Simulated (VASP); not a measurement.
# Sb (Im-3m) in VASP: notebook

Runs on Sb. Level: PBEsol. Tasks: single point, relaxation of cell and atoms.

All numbers are computed with VASP 6.6.1; they aren't measurements. Logs are shortened: lines on timing, memory, paths and dates and some standing lists are left out, and cuts for length are marked.

### 1 The cell of the first run

The structure is cubic, space group Im-3m (No. 229). The conventional cell has a = 3.729 Å, b = 3.729 Å, c = 3.729 Å, α = 90.00°, β = 90.00°, γ = 90.00°. Sb (site symmetry m-3m) has 14 Sb at 3.23 to 3.73 Å within 4.2 Å.

### 2 Single point, PBEsol

Contents of INCAR:

```
SYSTEM = Sb
PREC = Accurate
ENCUT = 520
EDIFF = 1E-6
ISMEAR = 0
SIGMA = 0.1
LREAL = .FALSE.
LASPH = .TRUE.
NELM = 80
ALGO = Normal
ISIF = 2
LWAVE = .FALSE.
LCHARG = .FALSE.
GGA = PS
NBANDS = 8
```

Contents of KPOINTS:

```
regular mesh
0
G
  16 16 16
  0 0 0
```

Contents of POSCAR:

```
Sb
1.0
   -1.8646775126      1.8646775126      1.8646775126
    1.8646775126     -1.8646775126      1.8646775126
    1.8646775126      1.8646775126     -1.8646775126
Sb
1
Direct
    0.0000000000      0.0000000000      0.0000000000
```

Potentials or basis: VASP PAW PBE potentials, release 64 (Sb).

Run with:

```
$ cat potpaw_PBE.64/Sb/POTCAR > POTCAR
$ mpirun -np 1 vasp_std > vasp.out
```

OUTCAR:

```text
SYSTEM = Sb
   PREC = Accurate
   ENCUT = 520
   EDIFF = 1E-6
   ISMEAR = 0
   LREAL = .FALSE.
   LASPH = .TRUE.
   NELM = 80
   ISIF = 2
   GGA = PS

 ion  position               nearest neighbor table
   1  0.000  0.000  0.000-

  LATTYP: Found a body centered cubic cell.
 ALAT       =     3.7293550252

  Lattice vectors:

 A1 = (  -1.8646775126,   1.8646775126,   1.8646775126)
 A2 = (   1.8646775126,  -1.8646775126,   1.8646775126)
 A3 = (   1.8646775126,   1.8646775126,  -1.8646775126)

Analysis of symmetry for initial positions (statically):
=====================================================================
 Subroutine PRICEL returns:
 Original cell was already a primitive cell.

 Routine SETGRP: Setting up the symmetry group for a
 body centered cubic supercell.

 Subroutine GETGRP returns: Found 48 space group operations
[... 9 lines left out ...]

 Routine SETGRP: Setting up the symmetry group for a
 body centered cubic supercell.

 Subroutine GETGRP returns: Found 48 space group operations
[... 11 lines left out ...]
                                     Primitive cell

  volume of cell :      25.9341

  direct lattice vectors                    reciprocal lattice vectors
    -1.864677513  1.864677513  1.864677513     0.000000000  0.268142881  0.268142881
     1.864677513 -1.864677513  1.864677513     0.268142881  0.000000000  0.268142881
     1.864677513  1.864677513 -1.864677513     0.268142881  0.268142881  0.000000000

  length of vectors
     3.229716192  3.229716192  3.229716192     0.379211299  0.379211299  0.379211299

  position of ions in fractional coordinates (direct lattice)
     0.000000000  0.000000000  0.000000000

  ion indices of the primitive-cell ions
   primitive index   ion index
                 1           1

----------------------------------------------------------------------------------------

 KPOINTS: regular mesh

Automatic generation of k-mesh.
 Grid dimensions read from file:
 generate k-points for:   16   16   16

 Generating k-lattice:

  Cartesian coordinates                     Fractional coordinates (reciprocal lattice)
     0.000000000  0.016758930  0.016758930     0.062500000  0.000000000  0.000000000
     0.016758930  0.000000000  0.016758930     0.000000000  0.062500000  0.000000000
[... 48 lines left out ...]
 SYSTEM =  Sb
   PREC   = accura    normal or accurate (medium, high low for compatibility)
   ISTART =      0    job   : 0-new  1-cont  2-samecut
   ICHARG =      2    charge: 1-file 2-atom 10-const
   ISPIN  =      1    spin polarized calculation?
   LNONCOLLINEAR =      F non collinear calculations
   LSORBIT =      F    spin-orbit coupling
   LASPH  =      T    aspherical Exc in radial PAW
   ENCUT  =  520.0 eV  38.22 Ry    6.18 a.u.   6.01  6.01  6.01*2*pi/ulx,y,z
   NELM   =     80;   NELMIN=  2; NELMDL= -5     # of ELM steps
   EDIFF  = 0.1E-05   stopping-criterion for ELM
   LREAL  =      F    real-space projection
[... 7 lines left out ...]
   TEBEG  =    0.0;   TEEND  =   0.0 temperature during run
   PSTRESS=    0.0 pullay stress
   NELECT =       5.0000    total number of electrons
   NUPDOWN=      -1.0000    fix difference up-down
   EMIN   =  10.00;   EMAX   =-10.00  energy-range for DOS
   EFERMI =   0.00;   METHOD = LEGACY
   ISMEAR =     0;   SIGMA  =   0.10  broadening in eV -4-tet -1-fermi 0-gaus
   EFERMI_NEDOS =   21; number of points for ismear=-14 and -15
   IALGO  =     38    algorithm
   IMIX   =      4    mixing-type and parameters
     AMIX     =   0.40;   BMIX     =  1.00
     AMIX_MAG =   1.60;   BMIX_MAG =  1.00
  volume/ion in A,a.u.               =      25.93       175.01
  Fermi-wavevector in a.u.,A,eV,Ry     =   0.945746  1.787200 12.169529  0.894435
  Thomas-Fermi vector in A             =   2.073677
   LORBIT       =      0    0 simple, 1 ext, 2 COOP (PROOUT), +10 PAW based schemes
   GGA     = PS    functional components
   LHFCALC =     F    Hartree Fock is set to
   AEXX    =    0.0000 exact exchange contribution
   IVDW    =     0    specifies the selected vdW correction
   LEPSILON=     F    determine dielectric tensor
   LRPA    =     F    only Hartree local field effects (RPA)
 non-spin polarized calculation
 Gauss-broadening in eV      SIGMA  =   0.10
  energy-cutoff  :      520.00
  volume of cell :       25.93
 maximum number of plane-waves:       715
   NGX = 13   NGY = 13   NGZ = 13

 number of electron       4.9999999 magnetization

 Free energy of the ion-electron system (eV)
  ---------------------------------------------------
  ext. energy  EPLUGINS =         0.00000000
  ---------------------------------------------------
  free energy    TOTEN  =        -4.38710745 eV

  energy without entropy =       -4.38368881  energy(sigma->0) =       -4.38539813

 E-fermi :   8.7426     XC(G=0): -10.4945

 val. band max:        8.7350506809   @ k =  -0.4375   0.5000   0.3125
 cond. band min:       8.8255129889   @ k =   0.1250   0.1250   0.0625
 fundamental gap:      0.0904623080
 Fermi energy:         8.7425710850

 k-point     1 :       0.0000    0.0000    0.0000
  band No.  band energies     occupation
      1      -4.3567      2.00000
      2      14.5813      0.00000
      3      14.5813      0.00000
      4      14.5813      0.00000
      5      19.5441      0.00000
      6      19.5441      0.00000
      7      19.5441      0.00000
      8      20.6342      0.00000
[... 243 lines left out ...]
 k-point    24 :       0.2500    0.1875    0.0000
  band No.  band energies     occupation
      1      -1.3322      2.00000
      2       5.9734      2.00000
      3       8.4101      2.00000
      4      11.9124      0.00000
      5      17.0840      0.00000
      6      18.4633      0.00000
      7      20.9434      0.00000
      8      22.9952      0.00000

 [... further k-points ...]

------------------------ aborting loop because EDIFF is reached ----------------------------------------

  FORCE on cell =-STRESS in cart. coord.  units (eV):
  Direction    XX          YY          ZZ          XY          YZ          ZX
  --------------------------------------------------------------------------------------
  -------------------------------------------------------------------------------------
  Total       -0.0014509     -0.0014509     -0.0014509      0.0000000      0.0000000     -0.0000000
  in kB       -0.0896340     -0.0896340     -0.0896340      0.0000000      0.0000000     -0.0000000
  external PRESSURE =      -0.0896340 kB  Pullay stress =       0.0000000 kB

 VOLUME and BASIS-vectors are now :
 -----------------------------------------------------------------------------
  energy-cutoff  :      520.00
  volume of cell :       25.93
      direct lattice vectors                 reciprocal lattice vectors
    -1.864677513  1.864677513  1.864677513     0.000000000  0.268142881  0.268142881
     1.864677513 -1.864677513  1.864677513     0.268142881  0.000000000  0.268142881
     1.864677513  1.864677513 -1.864677513     0.268142881  0.268142881  0.000000000

 POSITION                                       TOTAL-FORCE (eV/Angst)
 -----------------------------------------------------------------------------------
      0.00000      0.00000      0.00000        -0.000000      0.000000     -0.000000
 -----------------------------------------------------------------------------------
    total drift:                                0.000000      0.000000      0.000000

  FREE ENERGIE OF THE ION-ELECTRON SYSTEM (eV)
  ---------------------------------------------------
  free  energy   TOTEN  =        -4.3871074484 eV

  energy  without entropy=       -4.3836888148  energy(sigma->0) =       -4.38539813
```

OSZICAR:

```text
N       E                     dE             d eps       ncg     rms          rms(c)
DAV:   1     0.428735076729E+01    0.42874E+01   -0.16671E+03  2352   0.406E+02
DAV:   2    -0.429405246346E+01   -0.85814E+01   -0.81714E+01  3304   0.515E+01
DAV:   3    -0.439296473932E+01   -0.98912E-01   -0.98177E-01  2840   0.612E+00
DAV:   4    -0.439325038887E+01   -0.28565E-03   -0.28565E-03  3512   0.405E-01
DAV:   5    -0.439325103191E+01   -0.64304E-06   -0.64316E-06  2944   0.132E-02    0.180E+00
DAV:   6    -0.438929734539E+01    0.39537E-02   -0.18642E-03  2864   0.204E-01    0.103E+00
DAV:   7    -0.438710899076E+01    0.21884E-02   -0.38335E-03  2800   0.292E-01    0.468E-02
DAV:   8    -0.438710735550E+01    0.16353E-05   -0.44335E-05  3072   0.529E-02    0.534E-03
DAV:   9    -0.438710744839E+01   -0.92889E-07   -0.32384E-07  3264   0.467E-03
   1 F= -.43871074E+01 E0= -.43853981E+01  d E =-.341863E-02
```

stdout:

```text
POSCAR found type information on POSCAR Sb
 POSCAR found :  1 types and       1 ions
 scaLAPACK will be used
 -----------------------------------------------------------------------------
|                                                                             |
|                                                                             |
|     You enforced a specific xc type in the INCAR file but a different       |
|     I HOPE YOU KNOW WHAT YOU ARE DOING!                                     |
|                                                                             |
 -----------------------------------------------------------------------------

 LDA part: xc-table for (Slater+PW92), standard interpolation
 POSCAR, INCAR and KPOINTS ok, starting setup
 FFT: planning ... GRIDC
 FFT: planning ... GRID_SOFT
 FFT: planning ... GRID
 WAVECAR not read
 entering main loop
```

Run time: 12 s. Hardware: 1 thread of Intel Xeon Platinum 8375C at 2.90GHz (Ice Lake), shared host; peak memory 0.15 GiB.

Results:

```yaml
Free_energy: -4.3871 eV
Pressure: 0.0 GPa
```

Caveat: the PAW data sets were made with another functional, which shifts forces and pressure a little; spin-orbit coupling is left out, which moves the levels of the heavy elements.

### 3 Single point, PBEsol

This run uses another cell than the first one, of 12.42 Å³/atom, 0.479 times its volume.

Contents of INCAR:

```
SYSTEM = Sb
ALGO = Normal ; EDIFF = 1E-6
ENCUT = 500 ; GGA = PS
GGA_COMPAT = .FALSE. ; ISIF = 2
ISMEAR = 0 ; LASPH = .TRUE.
LCHARG = .TRUE. ; LELF = .TRUE.
LREAL = .FALSE. ; LVHAR = .TRUE.
LWAVE = .FALSE. ; NBANDS = 8
NELM = 120 ; PREC = Accurate
SIGMA = 0.1
```

Contents of KPOINTS:

```
k-points
0
G
  8 8 8
  0 0 0
```

Contents of POSCAR:

```
Sb
1.0
   -1.4588660070      1.4588660070      1.4588660070
    1.4588660070     -1.4588660070      1.4588660070
    1.4588660070      1.4588660070     -1.4588660070
Sb
1
Direct
    0.0000000000      0.0000000000      0.0000000000
```

Potentials or basis: VASP PAW PBE potentials, release 64 (Sb).

Run with:

```
$ cat potpaw_PBE.64/Sb/POTCAR > POTCAR
$ mpirun -np 1 vasp_std > vasp.out
```

Run time: 2.7 s. Hardware: 1 thread of Intel Xeon 6975P-C, shared host; peak memory 0.12 GiB.

It converged, with:

```yaml
Free_energy: 1.6615 eV
Pressure: 286.1 GPa
```

Levels at points of the mesh, in eV from the Fermi level:
```csv
k point,band 1,band 2,band 3,band 4,band 5,band 6
"(0.00, 0.00, 0.00)",-22.62,10.41,10.41,10.41,13.62,13.62
"(0.50, 0.00, 0.00)",-12.93,-11.74,3.42,4.06,8.08,10.18
"(0.50, 0.50, 0.50)",-5.10,-5.10,-5.10,0.01,0.92,0.92
```

Caveat: the k points lie up to 0.38 Å⁻¹ apart; the PAW data sets were made with another functional, which shifts forces and pressure a little; spin-orbit coupling is left out, which moves the levels of the heavy elements.

### 4 Single point, PBEsol

This run uses another cell than the first one, of 26.21 Å³/atom, 1.011 times its volume.

Contents of INCAR:

```
ALGO = Normal ; EDIFF = 1E-6
ENCUT = 500 ; GGA = PS
GGA_COMPAT = False ; ISIF = 2
ISMEAR = 0 ; LASPH = True
LCHARG = False ; LREAL = False
LWAVE = False ; NBANDS = 8
NELM = 120 ; PREC = Accurate
SIGMA = 0.1
```

Contents of KPOINTS:

```
k-points
0
Gamma
  10 10 10
```

Contents of POSCAR:

```
Sb
1.0
   -1.8713599382      1.8713599382      1.8713599382
    1.8713599382     -1.8713599382      1.8713599382
    1.8713599382      1.8713599382     -1.8713599382
Sb
1
Direct
    0.0000000000      0.0000000000      0.0000000000
```

Run with:

```
$ cat potpaw_PBE.64/Sb/POTCAR > POTCAR
$ mpirun -np 1 vasp_std > vasp.out
```

It took 4.6 s on 1 thread of Intel Xeon 6975P-C, shared host; peak memory 0.14 GiB.

Results (log left out):

- Free energy: -4.3736 eV
- Pressure: 0.0 GPa

Levels at points of the mesh, in eV from the Fermi level:
| k point | band 1 | band 2 | band 3 | band 4 | band 5 | band 6 | band 7 | band 8 |
| --- | --- | --- | --- | --- | --- | --- | --- | --- |
| (0.00, 0.00, 0.00) | -13.05 | 5.71 | 5.71 | 5.71 | 10.72 | 10.72 | 10.72 | 11.84 |
| (0.50, 0.00, 0.00) | -8.85 | -5.75 | 1.76 | 3.83 | 6.52 | 6.99 | 13.94 | 15.38 |
| (0.50, 0.50, 0.50) | -5.46 | -2.04 | -2.04 | -2.04 | 2.91 | 2.91 | 17.82 | 17.82 |

Caveat: the PAW data sets were made with another functional, which shifts forces and pressure a little; spin-orbit coupling is left out, which moves the levels of the heavy elements.

### 5 Relaxation of cell and atoms, PBEsol

This run uses another cell than the first one, of 12.42 Å³/atom, 0.479 times its volume.

Contents of INCAR:

```
SYSTEM = Sb
PREC = Accurate ; ENCUT = 500
EDIFF = 1E-7 ; ISMEAR = 0
SIGMA = 0.1 ; LREAL = .False.
LASPH = .True. ; NELM = 120
ALGO = Normal ; ISIF = 3
LWAVE = .False. ; LCHARG = .False.
GGA = PS ; IBRION = 2
NSW = 80 ; EDIFFG = -0.05
GGA_COMPAT = .False. ; NELMIN = 4
```

Contents of KPOINTS:

```
Automatic mesh
0
Gamma
  10 10 10
  0 0 0
```

Contents of POSCAR:

```
Sb
1.0
   -1.4588660070      1.4588660070      1.4588660070
    1.4588660070     -1.4588660070      1.4588660070
    1.4588660070      1.4588660070     -1.4588660070
Sb
1
Direct
    0.0000000000      0.0000000000      0.0000000000
```

Run with:

```
$ cat potpaw_PBE.64/Sb/POTCAR > POTCAR
$ mpirun -np 1 vasp_std > vasp.out
```

It took 22 s on 1 thread of Intel Xeon 6975P-C, shared host; peak memory 0.12 GiB.

It converged, with:

```
Free energy                            : -4.3722 eV
Relaxed volume                         : 26.18 Å³/atom
Relaxed cell                           : a = 3.240 Å, b = 3.240 Å, c = 3.240 Å, α = 109.47°, β = 109.47°, γ = 109.47°
Space group after relaxing (to 0.05 Å) : Im-3m (No. 229)
Energy gained by relaxing              : 6025.3 meV/atom
Ionic steps                            : 9
Pressure after relaxing                : 0.1 GPa
```

The path:
```csv
step,energy change (eV),largest force (eV/Å),pressure (GPa),volume (Å³)
1,0.0000,0.0000,287.71,12.42
2,-2.5646,0.0000,-2.51,111.11
3,-2.7807,0.0000,-3.28,99.07
4,-3.0604,0.0000,-4.31,87.19
5,-5.4248,0.0000,-11.08,38.45
6,-5.9240,0.0000,11.51,23.04
7,-5.9935,0.0000,-4.49,28.33
8,-6.0245,0.0000,-0.81,26.54
9,-6.0253,0.0000,0.08,26.18
```

Final structure:
```yaml
crystal:
  lattice:
    - [-1.87062, 1.87062, 1.87062]
    - [1.87062, -1.87062, 1.87062]
    - [1.87062, 1.87062, -1.87062]
  atoms:
    - { symbol: Sb, position: [0.00000, 0.00000, 0.00000] }
```

Levels at points of the mesh, in eV from the Fermi level:
```csv
k point,band 1,band 2,band 3,band 4,band 5,band 6
"(0.00, 0.00, 0.00)",-13.06,5.72,5.72,5.72,10.73,10.73
"(0.50, 0.00, 0.00)",-8.85,-5.76,1.77,3.83,6.52,6.99
"(0.50, 0.50, 0.50)",-5.46,-2.05,-2.05,-2.05,2.91,2.91
```

Caveat: the volume moved by over 15 % at a fixed basis, so the end points are rough; the PAW data sets were made with another functional, which shifts forces and pressure a little; spin-orbit coupling is left out, which moves the levels of the heavy elements.

### 6 The runs side by side

```tsv
task	cell	k mesh	cutoff (eV)	gap on the mesh (eV)	pressure (GPa)
single point	a = 3.230 Å, angles 109.5°, 1 atom	16 × 16 × 16	520	none	0.0
single point	a = 2.527 Å, angles 109.5°, 1 atom	8 × 8 × 8	500	none	286.1
single point	a = 3.241 Å, angles 109.5°, 1 atom	10 × 10 × 10	500	none	0.0
relaxation of cell and atoms	relaxed from a = 2.527 Å, angles 109.5°, 1 atom	10 × 10 × 10	500	none	0.1
```

Alike in all rows: level PBEsol; potentials or basis VASP PAW PBE potentials, release 64 (Sb); no spin polarisation; smearing gaussian 0.1 eV.

Caveats: some runs use coarse meshes; the PAW data sets were made with another functional, which shifts forces and pressure a little; spin-orbit coupling is left out, which moves the levels of the heavy elements; the volume moved by over 15 % at a fixed basis, so the end points are rough (some runs).

Absolute energies hang on the potentials; compare differences alone.
